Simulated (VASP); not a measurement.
Crystal: LiBr.

```
Li Br
1.0
     0.00000    2.75000    2.75000
     2.75000    0.00000    2.75000
     2.75000    2.75000    0.00000
Li Br
1 1
Direct
  0.00000 0.00000 0.00000
  0.50000 0.50000 0.50000
```

```yaml
Program: VASP 6.6.1
Task: relaxation of volume and atoms at fixed shape
Functional: revPBE
Potentials_or_basis: VASP PAW PBE potentials, release 64 (Li_sv, Br)
Cutoff: 750 eV
k_mesh: 4 × 4 × 4
Occupations: fermi-dirac, width 0.02 eV
Spin: no spin polarisation
```

At the start: pressure 1.6 GPa; volume 20.80 Å³/atom.

**Question.** Where does the relaxation end?

**Answer.** Over 3 steps the energy falls by 6.0 meV/atom and the volume is 22.21 Å³/atom (+6.8 %); space group Fm-3m (No. 225, to 0.1 Å) before and after.

The path:
```tsv
step	energy change (eV)	largest force (eV/Å)	pressure (GPa)	volume (Å³)
1	0.0000	0.0000	1.57	41.59
2	-0.0089	0.0000	0.77	42.83
3	-0.0121	0.0000	-0.10	44.42
```

Final structure:
```
CELL_PARAMETERS angstrom
0.00000 2.81099 2.81099
2.81099 0.00000 2.81099
2.81099 2.81099 0.00000
ATOMIC_POSITIONS crystal
Li 0.00000 0.00000 0.00000
Br 0.50000 0.50000 0.50000
```

Caveat: the k points lie up to 0.48 Å⁻¹ apart in the final cell; the PAW data sets were made with another functional, which shifts forces and pressure a little.

Cost: the revPBE cell relaxation behind this (2 atoms in its input) needed 10 s of wall time on one MPI rank of AMD EPYC 9R45 (Zen 5). Launch command: `mpirun -np 1 vasp_std > vasp.out`. The host was shared with other jobs.
